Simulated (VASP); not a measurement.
# Cr (Fm-3m) in VASP: single point with PBE

Aim: the single point of Cr with PBE.

Program: VASP 6.6.1. These are calculated values, not measurements. Logs are shortened: lines on timing, memory, paths and dates and some standing lists are left out, and cuts for length are marked.

## (1) The cell of the first run

Symmetry: Fm-3m, No. 225, cubic system. Conventional cell: a = 3.629 Å, b = 3.629 Å, c = 3.629 Å, α = 90.00°, β = 90.00°, γ = 90.00°. Cr (site symmetry m-3m) has 12 Cr at 2.57 Å within 3.4 Å.

## (2) Single point, PBE

INCAR

```
PREC     = Accurate       # precision mode
ENCUT    = 520            # plane-wave cutoff, eV
EDIFF    = 1E-6           # SCF threshold, eV
ISMEAR   = -1             # smearing method
SIGMA    = 0.13605693000000002 # smearing width, eV
LREAL    = F              # projectors in reciprocal space
LASPH    = T              # aspherical terms in the spheres
NELM     = 60             # most SCF steps
ALGO     = Normal         # electronic algorithm
ISIF     = 2              # what is computed and relaxed
LWAVE    = F              # write WAVECAR
LCHARG   = F              # write CHGCAR
GGA      = PE             # functional
NBANDS   = 12             # bands
```

KPOINTS

```
Automatic mesh
0
Gamma
  15 15 15
```

POSCAR

```
Cr
1.0
    0.0000000000      1.8144414393      1.8144414393
    1.8144414393      0.0000000000      1.8144414393
    1.8144414393      1.8144414393      0.0000000000
Cr
1
Direct
    0.0000000000      0.0000000000      0.0000000000
```

Potentials or basis: VASP PAW PBE potentials, release 64 (Cr_pv).

Started as:

```bash
$ cat potpaw_PBE.64/Cr_pv/POTCAR > POTCAR
$ mpirun -np 1 vasp_std > vasp.out
```

OUTCAR:

```text
PREC = Accurate
   ENCUT = 520
   EDIFF = 1E-6
   ISMEAR = -1
   LREAL = F
   LASPH = T
   NELM = 60
   ISIF = 2
   GGA = PE

 ion  position               nearest neighbor table
   1  0.000  0.000  0.000-

  LATTYP: Found a face centered cubic cell.
 ALAT       =     3.6288828786

  Lattice vectors:

 A1 = (   0.0000000000,   1.8144414393,   1.8144414393)
 A2 = (   1.8144414393,   0.0000000000,   1.8144414393)
 A3 = (   1.8144414393,   1.8144414393,   0.0000000000)

Analysis of symmetry for initial positions (statically):
=====================================================================
 Subroutine PRICEL returns:
 Original cell was already a primitive cell.

 Routine SETGRP: Setting up the symmetry group for a
 face centered cubic supercell.

 Subroutine GETGRP returns: Found 48 space group operations
 (whereof 48 operations were pure point group operations)
 out of a pool of 48 trial point group operations.

The static configuration has the point symmetry O_h .

Analysis of symmetry for dynamics (positions and initial velocities):
=====================================================================
 Subroutine PRICEL returns:
 Original cell was already a primitive cell.

 Routine SETGRP: Setting up the symmetry group for a
 face centered cubic supercell.

 Subroutine GETGRP returns: Found 48 space group operations
 (whereof 48 operations were pure point group operations)
 out of a pool of 48 trial point group operations.

The dynamic configuration has the point symmetry O_h .

 Subroutine INISYM returns: Found 48 space group operations
 (whereof 48 operations are pure point group operations),
 and found     1 'primitive' translations

----------------------------------------------------------------------------------------

                                     Primitive cell

  volume of cell :      11.9470

  direct lattice vectors                    reciprocal lattice vectors
     0.000000000  1.814441439  1.814441439    -0.275566899  0.275566899  0.275566899
     1.814441439  0.000000000  1.814441439     0.275566899 -0.275566899  0.275566899
     1.814441439  1.814441439  0.000000000     0.275566899  0.275566899 -0.275566899

  length of vectors
     2.566007692  2.566007692  2.566007692     0.477295869  0.477295869  0.477295869

  position of ions in fractional coordinates (direct lattice)
     0.000000000  0.000000000  0.000000000

  ion indices of the primitive-cell ions
[... 74 lines left out ...]
   EDIFF  = 0.1E-05   stopping-criterion for ELM
   LREAL  =      F    real-space projection
   EDIFFG = 0.1E-04   stopping-criterion for IOM
   NSW    =      0    number of steps for IOM
   IBRION =     -1    ionic relax: 0-MD 1-quasi-New 2-CG
   NFREE  =      0    steps in history (QN), initial steepest desc. (CG)
   ISIF   =      2    stress and relaxation
   ISYM   =      2    0-nonsym 1-usesym 2-fastsym
   POTIM  = 0.5000    time-step for ionic-motion
   TEBEG  =    0.0;   TEEND  =   0.0 temperature during run
   PSTRESS=    0.0 pullay stress
   NELECT =      12.0000    total number of electrons
   NUPDOWN=      -1.0000    fix difference up-down
   EMIN   =  10.00;   EMAX   =-10.00  energy-range for DOS
   EFERMI =   0.00;   METHOD = LEGACY
   ISMEAR =    -1;   SIGMA  =   0.14  broadening in eV -4-tet -1-fermi 0-gaus
   EFERMI_NEDOS =   21; number of points for ismear=-14 and -15
   IALGO  =     38    algorithm
   IMIX   =      4    mixing-type and parameters
     AMIX     =   0.40;   BMIX     =  1.00
     AMIX_MAG =   1.60;   BMIX_MAG =  1.00
  volume/ion in A,a.u.               =      11.95        80.62
  Fermi-wavevector in a.u.,A,eV,Ry     =   1.639516  3.098236 36.572628  2.688012
  Thomas-Fermi vector in A             =   2.730308
   LORBIT       =      0    0 simple, 1 ext, 2 COOP (PROOUT), +10 PAW based schemes
   GGA     = PE    functional components
   LHFCALC =     F    Hartree Fock is set to
   AEXX    =    0.0000 exact exchange contribution
   IVDW    =     0    specifies the selected vdW correction
   LEPSILON=     F    determine dielectric tensor
   LRPA    =     F    only Hartree local field effects (RPA)
 non-spin polarized calculation
  energy-cutoff  :      520.00
  volume of cell :       11.95
 maximum number of plane-waves:       332
   NGX =  9   NGY =  9   NGZ =  9

 number of electron      12.0000009 magnetization

 Free energy of the ion-electron system (eV)
  ---------------------------------------------------
  ext. energy  EPLUGINS =         0.00000000
  ---------------------------------------------------
  free energy    TOTEN  =        -9.17687474 eV

  energy without entropy =       -9.07031920  energy(sigma->0) =       -9.12359697

 E-fermi :  10.2803     XC(G=0): -13.4642

 val. band max:       10.2587565786   @ k =   0.2667   0.2000   0.0000
 cond. band min:      10.3249808856   @ k =   0.4000   0.1333   0.0000
 fundamental gap:      0.0662243070
 Fermi energy:        10.2803000695

 k-point     1 :       0.0000    0.0000    0.0000
  band No.  band energies     occupation
      1     -32.1191      2.00000
      2     -32.1191      2.00000
      3     -32.1191      2.00000
      4       2.7727      2.00000
      5       9.8355      1.92672
      6       9.8355      1.92672
      7       9.8355      1.92672
      8      11.5785      0.00014
      9      11.5785      0.00014
     10      17.7756      0.00000
     11      30.0200      0.00000
     12      35.5964      0.00000
[... 331 lines left out ...]
 k-point    24 :       0.2000    0.1333    0.0000
  band No.  band energies     occupation
      1     -32.3548      2.00000
      2     -32.1923      2.00000
      3     -32.1856      2.00000
      4       4.2732      2.00000
      5       9.0216      1.99981
      6      10.3476      0.75770
      7      10.4195      0.52889
      8      10.9563      0.01381
      9      11.8572      0.00002
     10      17.7752      0.00000
     11      29.8568      0.00000
     12      31.1105      0.00000

 [... further k-points ...]
[... 5 lines left out ...]
  --------------------------------------------------------------------------------------
  -------------------------------------------------------------------------------------
  Total       -0.0683062     -0.0683062     -0.0683062      0.0000000      0.0000000      0.0000000
  in kB       -9.1603464     -9.1603464     -9.1603464      0.0000000      0.0000000      0.0000000
  external PRESSURE =      -9.1603464 kB  Pullay stress =       0.0000000 kB

 VOLUME and BASIS-vectors are now :
 -----------------------------------------------------------------------------
  energy-cutoff  :      520.00
  volume of cell :       11.95
      direct lattice vectors                 reciprocal lattice vectors
     0.000000000  1.814441439  1.814441439    -0.275566899  0.275566899  0.275566899
     1.814441439  0.000000000  1.814441439     0.275566899 -0.275566899  0.275566899
     1.814441439  1.814441439  0.000000000     0.275566899  0.275566899 -0.275566899

 POSITION                                       TOTAL-FORCE (eV/Angst)
 -----------------------------------------------------------------------------------
      0.00000      0.00000      0.00000         0.000000      0.000000      0.000000
 -----------------------------------------------------------------------------------
    total drift:                                0.000000     -0.000000     -0.000000

  FREE ENERGIE OF THE ION-ELECTRON SYSTEM (eV)
  ---------------------------------------------------
  free  energy   TOTEN  =        -9.1768747433 eV

  energy  without entropy=       -9.0703191953  energy(sigma->0) =       -9.12359697
```

OSZICAR:

```text
N       E                     dE             d eps       ncg     rms          rms(c)
DAV:   1     0.792541470710E+02    0.79254E+02   -0.71132E+03  2908   0.119E+03
DAV:   2    -0.954097402927E+01   -0.88795E+02   -0.85703E+02  2936   0.296E+02
DAV:   3    -0.107797406527E+02   -0.12388E+01   -0.12279E+01  3256   0.413E+01
DAV:   4    -0.107863746394E+02   -0.66340E-02   -0.66337E-02  3140   0.303E+00
DAV:   5    -0.107864558203E+02   -0.81181E-04   -0.81182E-04  3184   0.308E-01    0.121E+01
DAV:   6    -0.920781239049E+01    0.15786E+01   -0.41115E+00  3044   0.355E+01    0.184E+00
DAV:   7    -0.918718506172E+01    0.20627E-01   -0.85282E-02  2932   0.434E+00    0.907E-01
DAV:   8    -0.917713644416E+01    0.10049E-01   -0.34231E-03  3220   0.884E-01    0.173E-01
DAV:   9    -0.917687581967E+01    0.26062E-03   -0.79092E-04  2944   0.464E-01    0.414E-02
DAV:  10    -0.917687872616E+01   -0.29065E-05   -0.15529E-05  3148   0.470E-02    0.570E-03
DAV:  11    -0.917687477093E+01    0.39552E-05   -0.69374E-07  1744   0.137E-02    0.883E-04
DAV:  12    -0.917687474328E+01    0.27648E-07   -0.16267E-08  1448   0.169E-03
   1 F= -.91768747E+01 E0= -.91235970E+01  d E =-.106556E+00
```

Run time: 20 s. Hardware: 1 thread of Intel Xeon 8259CL, shared host; peak memory 0.13 GiB.

Results:

| Property | Result |
| --- | --- |
| Free energy | -9.1769 eV |
| Pressure | -0.9 GPa |
| Band gap on the k mesh | zero (band 6 reaches 12.72 eV, above the bottom of band 7 at 9.84 eV) |

Caveat: the run has no spin polarisation. Spin polarisation is off, so any magnetic state and its effect on volume and gap are missing.
